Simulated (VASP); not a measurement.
AlC: relaxation of cell and atoms with PBE

AlC:

```
Al C
1.0
     2.62316    0.00000    0.00000
     0.00000    2.62316    0.00000
     0.00000    0.00000    3.43821
Al C
1 1
Cartesian
  1.3116 1.3116 1.7191
  0.0000 0.0000 0.0000
```

```yaml
Program: VASP 6.6.1
Task: relaxation of cell and atoms
Functional: PBE
Potentials_or_basis: VASP PAW PBE potentials, release 64 (Al, C)
Cutoff: 600 eV
k_mesh: 6 × 6 × 6
Occupations: gaussian, width 0.1 eV
Spin: no spin polarisation
Dipole_correction: no
Further_INCAR_settings: ALGO = Normal; EDIFF = 1e-07; IBRION = 2; EDIFFG = -0.04; NSW = 90; ISIF = 3
```

```json
{"Relaxed volume": "9.75 Å³/atom", "Relaxed cell": "a = 2.663 Å, b = 2.663 Å, c = 2.751 Å, α = 90.00°, β = 90.00°, γ = 90.00°", "Space group after relaxing (to 0.1 Å)": "Pm-3m (No. 221)", "Energy gained by relaxing": "440.2 meV/atom", "Ionic steps": "10", "Pressure after relaxing": "-0.2 GPa", "Band gap on the k mesh": "zero (an odd number of electrons rules out a gap without spin polarisation)"}
```

Stress tensor (GPa, compression positive):
```
-0.12  0.00  0.00
 0.00 -0.12  0.00
 0.00  0.00 -0.29
```

The path:
| step | energy change (eV) | largest force (eV/Å) | pressure (GPa) | volume (Å³) |
| --- | --- | --- | --- | --- |
| 1 | 0.0000 | 0.0000 | -14.38 | 23.66 |
| 2 | -0.8104 | 0.0000 | -3.71 | 20.00 |
| 3 | -0.8579 | 0.0000 | 0.79 | 19.42 |
| 4 | -0.8314 | 0.0000 | 12.12 | 18.27 |
| 5 | -0.8704 | 0.0000 | 5.48 | 18.88 |
| 6 | -0.8728 | 0.0000 | 3.74 | 19.07 |
| 7 | -0.8771 | 0.0000 | -1.90 | 19.72 |
| 8 | -0.8803 | 0.0000 | 0.37 | 19.44 |
| 9 | -0.8803 | 0.0000 | 0.43 | 19.43 |
| 10 | -0.8804 | 0.0000 | -0.18 | 19.50 |

Final structure:
```cif
data_structure
_symmetry_space_group_name_H-M 'P 1'
_symmetry_Int_Tables_number 1
_cell_length_a 2.6625
_cell_length_b 2.6625
_cell_length_c 2.7510
_cell_angle_alpha 90.000
_cell_angle_beta 90.000
_cell_angle_gamma 90.000
_cell_volume 19.50
loop_
_atom_site_label
_atom_site_type_symbol
_atom_site_fract_x
_atom_site_fract_y
_atom_site_fract_z
_atom_site_occupancy
Al1 Al 0.50000 0.50000 0.50000 1
C1 C 0.00000 0.00000 0.00000 1
```

Levels at points of the mesh, in eV from the Fermi level:
```
           k point  band 1  band 2  band 3  band 4  band 5  band 6  band 7
(0.00, 0.00, 0.00)  -15.75   -0.74    0.06    0.06    3.55    5.80    6.07
(0.50, 0.00, 0.00)  -12.32   -9.45    0.78    1.44    6.38    8.21    9.70
(0.50, 0.50, 0.00)   -9.36   -6.35   -6.35   -1.56    2.21    9.90    9.90
(0.00, 0.00, 0.50)  -12.61   -9.71    1.28    1.28    7.05    8.57    9.43
(0.50, 0.00, 0.50)   -9.66   -6.55   -6.51   -2.06    2.60   10.35   10.73
(0.50, 0.50, 0.50)   -6.97   -3.88   -3.88   -3.72    0.95    0.95    1.24
```

It took 33 s on 1 thread of Intel Xeon 8481C, on a shared host, peak memory 0.14 GiB.

Caveat: the k points lie up to 0.39 Å⁻¹ apart in the final cell, too coarse for converged energies and pressures of a metal; the volume moved by over 15 % at a fixed basis, so the end points are rough; an odd number of electrons without spin polarisation forces a metal; a magnetic or distorted state may lie lower.
